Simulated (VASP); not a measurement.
Input of a VASP 6.6.1 run:

The input INCAR:

```
SYSTEM = Pt4CS7
ALGO = Normal
EDIFF = 1E-6
ENCUT = 520
GGA = PS
GGA_COMPAT = .FALSE.
ISIF = 2
ISMEAR = 0
LASPH = .TRUE.
LCHARG = .FALSE.
LREAL = .FALSE.
LWAVE = .FALSE.
NBANDS = 55
NELM = 120
NELMDL = -8
PREC = Accurate
SIGMA = 0.05
```

File KPOINTS:

```
k-points
0
G
  2 2 1
  0 0 0
```

POSCAR

```
Pt4CS7
1.0
    7.0717620000      0.0000000000      0.0000000000
   -3.5358800000      6.1243260000      0.0000000000
    0.0000000000      0.0000000000     18.0000000000
Pt C S
4 1 7
Direct
    0.9805410000      0.9916150000      0.5004360000
    0.0109370000      0.4855390000      0.4941690000
    0.4953980000      0.9903610000      0.4963650000
    0.5076980000      0.5211530000      0.5024950000
    0.1811260000      0.3208390000      0.5735940000
    0.1520840000      0.8271980000      0.5729400000
    0.6660050000      0.3431280000      0.5721940000
    0.6500650000      0.8436520000      0.5567720000
    0.3178480000      0.1389210000      0.4353570000
    0.3335430000      0.6629790000      0.4424720000
    0.8678740000      0.1908760000      0.4337950000
    0.8451340000      0.6710490000      0.4295280000
```

Potentials or basis: VASP PAW PBE potentials, release 64 (Pt, C, S).

Run with:

```bash
$ cat potpaw_PBE.64/Pt/POTCAR potpaw_PBE.64/C/POTCAR potpaw_PBE.64/S/POTCAR > POTCAR
$ mpirun -np 1 vasp_std > vasp.out
```

Q: What does it give for the largest force?

A: 5.204 eV/Å.

Q: What does it give for the band gap on the k mesh?

A: 0.04 eV (least direct gap 0.09 eV).

Forces in eV/Å, atoms in the order of the input:
```
Pt   2.056  1.290  1.277
Pt  -1.449  2.061  4.554
Pt  -2.072  3.187  0.885
Pt   0.271 -3.746  0.504
C    0.205  0.013 -3.256
S    0.466 -0.244 -0.745
S    0.723 -0.515 -1.006
S    1.970 -0.214  3.164
S   -0.842  1.792 -0.332
S    0.461 -0.130 -2.976
S   -1.187 -3.173 -2.113
S   -0.601 -0.320  0.044
```

Caveat: the k points lie up to 0.51 Å⁻¹ apart; the PAW data sets were made with another functional, which shifts forces and pressure a little; spin-orbit coupling is left out, which moves the levels of the heavy elements.

The PBEsol single point behind this (12 atoms in its input) took 4.2 min on one MPI rank of Intel Xeon 6975P-C (Granite Rapids). The host was shared with other jobs, which can slow a run.
